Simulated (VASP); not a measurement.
# Na16H (a cell with a defect) in VASP: notebook

The runs below take Na16H (a cell with a defect) through single point, with r2SCAN+D3(BJ).

Program: VASP 6.6.1. These are calculated values, not measurements. Logs are shortened: lines on timing, memory, paths and dates and some standing lists are left out, and cuts for length are marked.

## Step 1: The cell of the first run

The cell holds a defect, 17 atoms: a = 8.460 Å, b = 8.460 Å, c = 8.460 Å, α = 90.00°, β = 90.00°, γ = 90.00°.

## Step 2: Single point, r2SCAN+D3(BJ)

File POSCAR:

```
Na16H
1.0
    8.4600000000      0.0000000000      0.0000000000
    0.0000000000      8.4600000000      0.0000000000
    0.0000000000      0.0000000000      8.4600000000
Na H
16 1
Direct
    0.0234633570     -0.0280496454      0.0008156028
    0.5326241135     -0.0456028369      0.0354018913
   -0.0028368794      0.5365721040     -0.0620567376
   -0.0082978723     -0.0131796690      0.4815366430
    0.2501300236      0.2713711584      0.2377659574
    0.4997872340      0.4994089835      0.0033924350
    0.4869148936      0.0208392435      0.4519621749
    0.7859219858      0.2866548463      0.2851891253
   -0.0194562648      0.4667494090      0.5167257683
    0.2409692671      0.6959810875      0.1927777778
    0.2380851064      0.2140070922      0.7564184397
    0.4678132388      0.5621513002      0.5106619385
    0.7267848700      0.8026477541      0.2881560284
    0.7529787234      0.2561347518      0.7303427896
    0.2592316785      0.7556264775      0.7790307329
    0.7659219858      0.7076477541      0.7904846336
    0.2656264775      0.4118912530      0.5829669031
```

File INCAR.step1:

```
SYSTEM = Na16H
  PREC = Accurate
  ENCUT = 520
  ISMEAR = -1
  SIGMA = 0.1
  LREAL = Auto
  LASPH = .True.
  NELM = 100
  NBANDS = 70
  GGA = PE
  ALGO = Normal
  EDIFF = 1E-4
  LWAVE = .True.
  LCHARG = .False.
```

File INCAR.step2:

```
SYSTEM = Na16H
  PREC = Accurate
  ENCUT = 520
  EDIFF = 1E-6
  ISMEAR = -1
  SIGMA = 0.1
  LREAL = Auto
  LASPH = .True.
  NELM = 100
  ALGO = Normal
  ISIF = 2
  LWAVE = .False.
  LCHARG = .False.
  METAGGA = R2SCAN
  LMIXTAU = .True.
  IVDW = 12
  VDW_S6 = 1.0
  VDW_S8 = 0.78981345
  VDW_A1 = 0.49484001
  VDW_A2 = 5.73083694
  NBANDS = 70
  ISTART = 1
```

File KPOINTS:

```
Automatic mesh
0
Gamma
  2 2 2
  0 0 0
```

Potentials or basis: VASP PAW PBE potentials, release 64 (Na_pv, H).

On the command line:

```
$ cat potpaw_PBE.64/Na_pv/POTCAR potpaw_PBE.64/H/POTCAR > POTCAR
$ cp INCAR.step1 INCAR
$ mpirun -np 1 vasp_std > vasp.out
$ cp INCAR.step2 INCAR
$ mpirun -np 1 vasp_std > vasp.out
```

OUTCAR:

```text
SYSTEM = Na16H
   PREC = Accurate
   ENCUT = 520
   EDIFF = 1E-6
   ISMEAR = -1
   LREAL = Auto
   LASPH = .True.
   NELM = 100
   ISIF = 2
   METAGGA = R2SCAN
   IVDW = 12
   ISTART = 1
 IVDW          = 12

 ion  position               nearest neighbor table
   1  0.023  0.972  0.001-
   2  0.533  0.954  0.035-
   3  0.997  0.537  0.938-  16 2.73
   4  0.992  0.987  0.482-
   5  0.250  0.271  0.238-
   6  0.500  0.499  0.003-
   7  0.487  0.021  0.452-
   8  0.786  0.287  0.285-
   9  0.981  0.467  0.517-
  10  0.241  0.696  0.193-
  11  0.238  0.214  0.756-
  12  0.468  0.562  0.511-
  13  0.727  0.803  0.288-
  14  0.753  0.256  0.730-
  15  0.259  0.756  0.779-
  16  0.766  0.708  0.790-   3 2.73
  17  0.266  0.412  0.583-

  LATTYP: Found a simple cubic cell.
 ALAT       =     8.4600000000

  Lattice vectors:

 A1 = (   8.4600000000,   0.0000000000,   0.0000000000)
 A2 = (   0.0000000000,   8.4600000000,   0.0000000000)
 A3 = (   0.0000000000,   0.0000000000,   8.4600000000)

Analysis of symmetry for initial positions (statically):
=====================================================================
 Subroutine PRICEL returns:
 Original cell was already a primitive cell.

 Routine SETGRP: Setting up the symmetry group for a
 simple cubic supercell.

 Subroutine GETGRP returns: Found  1 space group operations
 (whereof  1 operations were pure point group operations)
 out of a pool of 48 trial point group operations.

The static configuration has the point symmetry C_1 .

Analysis of symmetry for dynamics (positions and initial velocities):
=====================================================================
 Subroutine PRICEL returns:
 Original cell was already a primitive cell.

 Routine SETGRP: Setting up the symmetry group for a
 simple cubic supercell.

 Subroutine GETGRP returns: Found  1 space group operations
 (whereof  1 operations were pure point group operations)
 out of a pool of 48 trial point group operations.

The dynamic configuration has the point symmetry C_1 .

 Subroutine INISYM returns: Found  1 space group operations
 (whereof  1 operations are pure point group operations),
 and found     1 'primitive' translations

----------------------------------------------------------------------------------------

                                     Primitive cell

  volume of cell :     605.4957

  direct lattice vectors                    reciprocal lattice vectors
     8.460000000  0.000000000  0.000000000     0.118203310  0.000000000  0.000000000
     0.000000000  8.460000000  0.000000000     0.000000000  0.118203310  0.000000000
     0.000000000  0.000000000  8.460000000     0.000000000  0.000000000  0.118203310

  length of vectors
     8.460000000  8.460000000  8.460000000     0.118203310  0.118203310  0.118203310

  position of ions in fractional coordinates (direct lattice)
     0.023463357  0.971950355  0.000815603
     0.532624113  0.954397163  0.035401891
     0.997163121  0.536572104  0.937943262
     0.991702128  0.986820331  0.481536643
     0.250130024  0.271371158  0.237765957
     0.499787234  0.499408983  0.003392435
[... 9 lines left out ...]
     0.765921986  0.707647754  0.790484634
     0.265626477  0.411891253  0.582966903

  ion indices of the primitive-cell ions
   primitive index   ion index
                 1           1
                 2           2
                 3           3
                 4           4
                 5           5
                 6           6
[... 9 lines left out ...]
                16          16
                17          17

----------------------------------------------------------------------------------------

 KPOINTS: Automatic mesh

Automatic generation of k-mesh.
 Grid dimensions read from file:
 generate k-points for:    2    2    2

 Generating k-lattice:

  Cartesian coordinates                     Fractional coordinates (reciprocal lattice)
     0.059101655  0.000000000  0.000000000     0.500000000  0.000000000  0.000000000
     0.000000000  0.059101655  0.000000000     0.000000000  0.500000000  0.000000000
     0.000000000  0.000000000  0.059101655     0.000000000  0.000000000  0.500000000

  Length of vectors
     0.059101655  0.059101655  0.059101655

  Shift w.r.t. Gamma in fractional coordinates (k-lattice)
     0.000000000  0.000000000  0.000000000

 Subroutine IBZKPT returns following result:
 ===========================================

 Found      8 irreducible k-points:

 Following reciprocal coordinates:
            Coordinates               Weight
  0.000000  0.000000  0.000000      1.000000
  0.500000  0.000000  0.000000      1.000000
  0.000000  0.500000  0.000000      1.000000
  0.000000  0.000000  0.500000      1.000000
  0.500000  0.500000  0.000000      1.000000
  0.000000  0.500000  0.500000      1.000000
  0.500000  0.000000  0.500000      1.000000
  0.500000  0.500000  0.500000      1.000000
   k-points           NKPTS =      8   k-points in BZ     NKDIM =      8   number of bands    NBANDS=     70
   number of dos      NEDOS =    301   number of ions     NIONS =     17
   total plane-waves  NPLWV = 262144
   dimension x,y,z NGX =    64 NGY =   64 NGZ =   64
   dimension x,y,z NGXF=   128 NGYF=  128 NGZF=  128
   ions per type =              16   1
   NGX,Y,Z   is equivalent  to a cutoff of  12.58, 12.58, 12.58 a.u.
   NGXF,Y,Z  is equivalent  to a cutoff of  25.15, 25.15, 25.15 a.u.
 SYSTEM =  Na16H
   PREC   = accura    normal or accurate (medium, high low for compatibility)
   ISTART =      1    job   : 0-new  1-cont  2-samecut
   ICHARG =      0    charge: 1-file 2-atom 10-const
   ISPIN  =      1    spin polarized calculation?
   LNONCOLLINEAR =      F non collinear calculations
   LSORBIT =      F    spin-orbit coupling
   LASPH  =      T    aspherical Exc in radial PAW
   ENCUT  =  520.0 eV  38.22 Ry    6.18 a.u.  15.73 15.73 15.73*2*pi/ulx,y,z
   NELM   =    100;   NELMIN=  2; NELMDL=  0     # of ELM steps
   EDIFF  = 0.1E-05   stopping-criterion for ELM
   LREAL  =      T    real-space projection
   EDIFFG = 0.1E-04   stopping-criterion for IOM
   NSW    =      0    number of steps for IOM
   IBRION =     -1    ionic relax: 0-MD 1-quasi-New 2-CG
   NFREE  =      0    steps in history (QN), initial steepest desc. (CG)
   ISIF   =      2    stress and relaxation
   ISYM   =      2    0-nonsym 1-usesym 2-fastsym
   POTIM  = 0.5000    time-step for ionic-motion
   TEBEG  =    0.0;   TEEND  =   0.0 temperature during run
   PSTRESS=    0.0 pullay stress
   NELECT =     113.0000    total number of electrons
   NUPDOWN=      -1.0000    fix difference up-down
   EMIN   =  10.00;   EMAX   =-10.00  energy-range for DOS
   EFERMI =   0.00;   METHOD = LEGACY
   ISMEAR =    -1;   SIGMA  =   0.10  broadening in eV -4-tet -1-fermi 0-gaus
   EFERMI_NEDOS =   21; number of points for ismear=-14 and -15
   IALGO  =     38    algorithm
   IMIX   =      4    mixing-type and parameters
     AMIX     =   0.40;   BMIX     =  1.00
     AMIX_MAG =   1.60;   BMIX_MAG =  1.00
  volume/ion in A,a.u.               =      35.62       240.36
  Fermi-wavevector in a.u.,A,eV,Ry     =   0.935543  1.767921 11.908383  0.875241
  Thomas-Fermi vector in A             =   2.062462
   LORBIT       =      0    0 simple, 1 ext, 2 COOP (PROOUT), +10 PAW based schemes
   METAGGA = R2SCAN    functional components
   LHFCALC =     F    Hartree Fock is set to
   AEXX    =    0.0000 exact exchange contribution
   IVDW    =    12    specifies the selected vdW correction
   LEPSILON=     F    determine dielectric tensor
   LRPA    =     F    only Hartree local field effects (RPA)
 non-spin polarized calculation
  energy-cutoff  :      520.00
  volume of cell :      605.50
 maximum number of plane-waves:     16384
 NGX is ok and might be reduce to    64

 number of electron     113.0000011 magnetization

 Free energy of the ion-electron system (eV)
  ---------------------------------------------------
  ext. energy  EPLUGINS =         0.00000000
  ---------------------------------------------------
  free energy    TOTEN  =       -58.69456367 eV

  energy without entropy =      -58.34486212  energy(sigma->0) =      -58.51971290

 E-fermi :   0.1643     XC(G=0):  -6.8520

 val. band max:        0.1251914209   @ k =   0.5000   0.5000   0.0000
 cond. band min:       0.1686545250   @ k =   0.5000   0.5000   0.0000
 fundamental gap:      0.0434631041
 Fermi energy:         0.1642542471

 k-point     1 :       0.0000    0.0000    0.0000
  band No.  band energies     occupation
      1     -25.9784      2.00000
      2     -25.9741      2.00000
      3     -25.9368      2.00000
      4     -25.9248      2.00000
      5     -25.9143      2.00000
      6     -25.8991      2.00000
[... 60 lines left out ...]
     67       1.8088      0.00000
     68       2.6424      0.00000

 k-point     2 :       0.5000    0.0000    0.0000
  band No.  band energies     occupation
      1     -25.9783      2.00000
      2     -25.9741      2.00000
      3     -25.9367      2.00000
      4     -25.9247      2.00000
      5     -25.9143      2.00000
      6     -25.8990      2.00000
[... 60 lines left out ...]
     67       2.2020      0.00000
     68       2.2298      0.00000

 k-point     3 :       0.0000    0.5000    0.0000
  band No.  band energies     occupation
      1     -25.9784      2.00000
      2     -25.9741      2.00000
      3     -25.9368      2.00000
      4     -25.9248      2.00000
      5     -25.9143      2.00000
      6     -25.8991      2.00000
[... 60 lines left out ...]
     67       2.2525      0.00000
     68       2.3402      0.00000

 k-point     4 :       0.0000    0.0000    0.5000
  band No.  band energies     occupation
      1     -25.9784      2.00000
      2     -25.9741      2.00000
      3     -25.9367      2.00000
      4     -25.9248      2.00000
      5     -25.9142      2.00000
      6     -25.8990      2.00000
[... 60 lines left out ...]
     67       2.2143      0.00000
     68       2.2552      0.00000

 k-point     5 :       0.5000    0.5000    0.0000
  band No.  band energies     occupation
      1     -25.9784      2.00000
      2     -25.9740      2.00000
      3     -25.9367      2.00000
      4     -25.9247      2.00000
      5     -25.9143      2.00000
      6     -25.8989      2.00000
[... 60 lines left out ...]
     67       2.7115      0.00000
     68       2.8388      0.00000

 k-point     6 :       0.0000    0.5000    0.5000
  band No.  band energies     occupation
      1     -25.9784      2.00000
      2     -25.9741      2.00000
      3     -25.9367      2.00000
      4     -25.9248      2.00000
      5     -25.9142      2.00000
      6     -25.8990      2.00000
[... 60 lines left out ...]
     67       2.7886      0.00000
     68       2.8722      0.00000

 k-point     7 :       0.5000    0.0000    0.5000
  band No.  band energies     occupation
      1     -25.9783      2.00000
      2     -25.9741      2.00000
      3     -25.9366      2.00000
      4     -25.9247      2.00000
      5     -25.9142      2.00000
      6     -25.8989      2.00000
[... 60 lines left out ...]
     67       2.7814      0.00000
     68       2.8645      0.00000

 k-point     8 :       0.5000    0.5000    0.5000
  band No.  band energies     occupation
      1     -25.9783      2.00000
      2     -25.9740      2.00000
      3     -25.9366      2.00000
      4     -25.9247      2.00000
      5     -25.9142      2.00000
      6     -25.8989      2.00000
[... 60 lines left out ...]
     67       2.6692      0.00000
     68       2.7516      0.00000
 [bands above 68 left out]

------------------------ aborting loop because EDIFF is reached ----------------------------------------

 Edisp (eV)   -1.15294

 E8    (eV) :    -0.4441

  FORCE on cell =-STRESS in cart. coord.  units (eV):
  Direction    XX          YY          ZZ          XY          YZ          ZX
  --------------------------------------------------------------------------------------
  -------------------------------------------------------------------------------------
  Total       0.87305    -0.00780     0.62121    -0.29285    -0.10525     0.34229
  in kB       2.31015    -0.02065     1.64375    -0.77490    -0.27850     0.90573
  external pressure =        1.31 kB  Pullay stress =        0.00 kB

 VOLUME and BASIS-vectors are now :
 -----------------------------------------------------------------------------
  energy-cutoff  :      520.00
  volume of cell :      605.50
      direct lattice vectors                 reciprocal lattice vectors
     8.460000000  0.000000000  0.000000000     0.118203310  0.000000000  0.000000000
     0.000000000  8.460000000  0.000000000     0.000000000  0.118203310  0.000000000
     0.000000000  0.000000000  8.460000000     0.000000000  0.000000000  0.118203310

 POSITION                                       TOTAL-FORCE (eV/Angst)
 -----------------------------------------------------------------------------------
      0.19850      8.22270      0.00690        -0.243000      0.206062      0.128701
      4.50600      8.07420      0.29950        -0.197527      0.305393     -0.343524
      8.43600      4.53940      7.93500         0.211131     -0.565267      0.504004
      8.38980      8.34850      4.07380         0.226214     -0.124683      0.166989
      2.11610      2.29580      2.01150        -0.073712     -0.018671      0.048928
      4.22820      4.22500      0.02870         0.191916     -0.172360     -0.014624
[... 9 lines left out ...]
      6.47970      5.98670      6.68750        -0.413626      0.538081     -0.443041
      2.24720      3.48460      4.93190        -0.164793      0.059169     -0.098186
 -----------------------------------------------------------------------------------
    total drift:                               -0.051035      0.154786     -0.007598

  FREE ENERGIE OF THE ION-ELECTRON SYSTEM (eV)
  ---------------------------------------------------
  free  energy   TOTEN  =       -59.8474994872 eV

  energy  without entropy=      -59.4977979352  energy(sigma->0) =      -59.67264871
```

Wall time 11 min (1 thread of Intel Xeon 6975P-C (Granite Rapids), shared host); peak memory 0.74 GiB.

Results:

```
Free energy                : -59.8475 eV
Pressure                   : 0.1 GPa
Largest force              : 0.810 eV/Å
Band gap on the k mesh     : zero (an odd number of electrons rules out a gap without spin polarisation)
Dispersion energy per atom : -0.068 eV
```

Forces in eV/Å, atoms in the order of the input:
```
Na  -0.243  0.206  0.129
Na  -0.198  0.305 -0.344
Na   0.211 -0.565  0.504
Na   0.226 -0.125  0.167
Na  -0.074 -0.019  0.049
Na   0.192 -0.172 -0.015
Na  -0.197  0.039  0.334
Na  -0.269 -0.069 -0.479
Na   0.605  0.396  0.046
Na  -0.113  0.223  0.381
Na   0.128  0.194 -0.017
Na   0.084 -0.266 -0.016
Na   0.358 -0.607 -0.079
Na  -0.216 -0.222  0.208
Na   0.083  0.085 -0.326
Na  -0.414  0.538 -0.443
H   -0.165  0.059 -0.098
```

Caveat: the k points lie up to 0.37 Å⁻¹ apart, too coarse for converged energies and pressures of a metal; the PAW data sets were made with another functional, which shifts forces and pressure a little.

(Continued in part 2 of 2.)

The gap in the log of VASP goes by the Fermi energy; the results here count the filled bands.